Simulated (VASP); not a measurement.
Input of a VASP 6.6.1 run:

INCAR

```
PREC     = Accurate       # precision mode
ENCUT    = 400            # plane-wave cutoff, eV
EDIFF    = 1E-6           # SCF threshold, eV
ISMEAR   = 0              # smearing method
SIGMA    = 0.1            # smearing width, eV
LREAL    = False          # projectors in reciprocal space
LASPH    = True           # aspherical terms in the spheres
NELM     = 120            # most SCF steps
ALGO     = Normal         # electronic algorithm
ISIF     = 2              # what is computed and relaxed
LWAVE    = False          # write WAVECAR
LCHARG   = False          # write CHGCAR
LDIPOL   = True         
IDIPOL   = 3            
DIPOL    = 0.5 0.5 0.499
GGA      = PE             # functional
IVDW     = 12             # dispersion correction
NBANDS   = 134            # bands
GGA_COMPAT= False        
NELMDL   = -8
```

File KPOINTS:

```
regular mesh
0
Gamma
  6 6 1
```

Contents of POSCAR:

```
Rh
1.0
    5.3646373903      0.0000000000      0.0000000000
   -2.6823186952      4.6459122621      0.0000000000
    0.0000000000      0.0000000000     23.5703121307
Rh
16
Direct
    0.3333333333      0.1666666667      0.3606231412
    0.3333333333      0.6666666667      0.3606231412
    0.8333333333      0.1666666667      0.3606231412
    0.8333333333      0.6666666667      0.3606231412
    0.6666666667      0.3333333333      0.4535410471
    0.6666666667      0.8333333333      0.4535410471
    0.1666666667      0.3333333333      0.4535410471
    0.1666666667      0.8333333333      0.4535410471
    0.0000000000      0.5000000000      0.5448556383
    0.0000000000      0.0000000000      0.5448556383
    0.5000000000      0.5000000000      0.5448556383
    0.5000000000      0.0000000000      0.5448556383
    0.3333333333      0.6666666667      0.6370722235
    0.3333333333      0.1666666667      0.6370722235
    0.8333333333      0.6666666667      0.6370722235
    0.8333333333      0.1666666667      0.6370722235
```

Potentials or basis: VASP PAW PBE potentials, release 64 (Rh_pv).

Launch:

```sh
$ cat potpaw_PBE.64/Rh_pv/POTCAR > POTCAR
$ mpirun -np 1 vasp_std > vasp.out
```

Estimate the band gap on the k mesh.

zero (bands 120 and 121 overlap by 1.00 eV).

Estimate the dispersion energy per atom.

-0.485 eV.

Predict the largest force.

0.140 eV/Å.

Forces on the atoms (eV/Å):
```
Rh   0.000  0.000  0.125
Rh   0.000  0.000  0.125
Rh   0.000  0.000  0.125
Rh   0.000  0.000  0.125
Rh   0.000  0.000 -0.140
Rh   0.000  0.000 -0.140
Rh   0.000  0.000 -0.140
Rh   0.000  0.000 -0.140
Rh   0.000  0.000  0.007
Rh   0.000  0.000  0.007
Rh   0.000  0.000  0.007
Rh   0.000  0.000  0.007
Rh   0.000  0.000  0.008
Rh   0.000  0.000  0.008
Rh   0.000  0.000  0.008
Rh   0.000  0.000  0.008
```

The PBE+D3(BJ) single point behind this (16 atoms in its input) took 29 min of wall time on one MPI rank of virtual AMD Turin. The host was shared with other jobs.
